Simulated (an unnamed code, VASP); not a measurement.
# BN in VASP and in the unnamed code

The input POSCAR:

```
BN
1.0
    0.0000000000      1.8130010000      1.8130010000
    1.8130010000      0.0000000000      1.8130010000
    1.8130010000      1.8130010000      0.0000000000
B N
1 1
Direct
   -0.0341267563      0.0341267563      0.0000000000
    0.7500000000      0.7500000000      0.7500000000
```

File INCAR.step1:

```
SYSTEM = BN
PREC = Accurate ; ENCUT = 1460
ISMEAR = 0 ; SIGMA = 0.05
LREAL = .False. ; LASPH = .True.
NELM = 120 ; NBANDS = 11
GGA = PE ; ALGO = Normal
EDIFF = 1E-5 ; LWAVE = .True.
LCHARG = .False. ; GGA_COMPAT = .False.
```

Contents of INCAR.step2:

```
SYSTEM = BN
PREC = Accurate ; ENCUT = 1460
EDIFF = 1E-6 ; ISMEAR = 0
SIGMA = 0.05 ; LREAL = .False.
LASPH = .True. ; NELM = 120
ALGO = Normal ; ISIF = 2
LWAVE = .False. ; LCHARG = .True.
METAGGA = R2SCAN ; LMIXTAU = .True.
LELF = .True. ; LVHAR = .True.
NBANDS = 11 ; ISTART = 1
GGA_COMPAT = .False.
```

File KPOINTS:

```
regular mesh
0
Gamma
  12 12 12
  0 0 0
```

Input for the unnamed code:

```yaml
crystal:
  lattice:
    - [0.0, 1.813001, 1.813001]
    - [1.813001, 0.0, 1.813001]
    - [1.813001, 1.813001, 0.0]
  atoms:
    - { symbol: B, position: [-0.0341267563, 0.0341267563, 0.0] }
    - { symbol: "N", position: [0.75, 0.75, 0.75] }
basis:
  ecutwfc: 500
kpoints:
  mp_grid: { grid: [12, 12, 12] }
hamiltonian:
  xc: r2scan
scf:
  occupations: { method: gaussian, width: 0.05 }
output:
  forces: true
  stress: true
  eigenvalues: true
```

Change from the starting cell: all B atoms moved +0.087 Å, as atom 1 along Cartesian [1 -1 0].

Alike in both runs: task single point; functional r2SCAN; k mesh 12 × 12 × 12; occupations gaussian, width 0.05 eV; no spin polarisation.

```csv
,VASP,unnamed code
version,VASP 6.6.1,unnamed code
potentials or method,"VASP PAW PBE potentials, release 64 (B_h, N_h)","scalar-relativistic, plane waves, PAW"
plane-wave cutoff (eV),1460,500
valence electrons in the cell,8,8
```

```csv
,VASP,unnamed code,unnamed code less VASP
gap on the k mesh at the Fermi level (eV),4.16,4.17,+0.005
least direct gap on the mesh (eV),8.29,8.30,+0.015
pressure (GPa),-3.4,-2.9,+0.44
"traceless stress, the component that is largest in VASP (GPa)",-2.40,-2.40,+0.003
rms of the force components (eV/Å),1.213,1.210,-0.0026
```

VASP's potentials were made for PBE, not for r2SCAN. Atom by atom the forces differ by 0.003 eV/Å (rms over components).

Cost of the runs:

- unnamed code: 20 s of wall time on 1 thread of an Intel Xeon at 2.5 GHz (Skylake/Cascade Lake), started by `dft run input.yaml --threads 1 --pin off --max-ram 2560MiB --backend cpu --events-out ev --progress --plain --runs-dir out`.

Each time is that of a single run on a shared host, so it is rough. A time includes anything else that the run computed. The unnamed code was a development build.
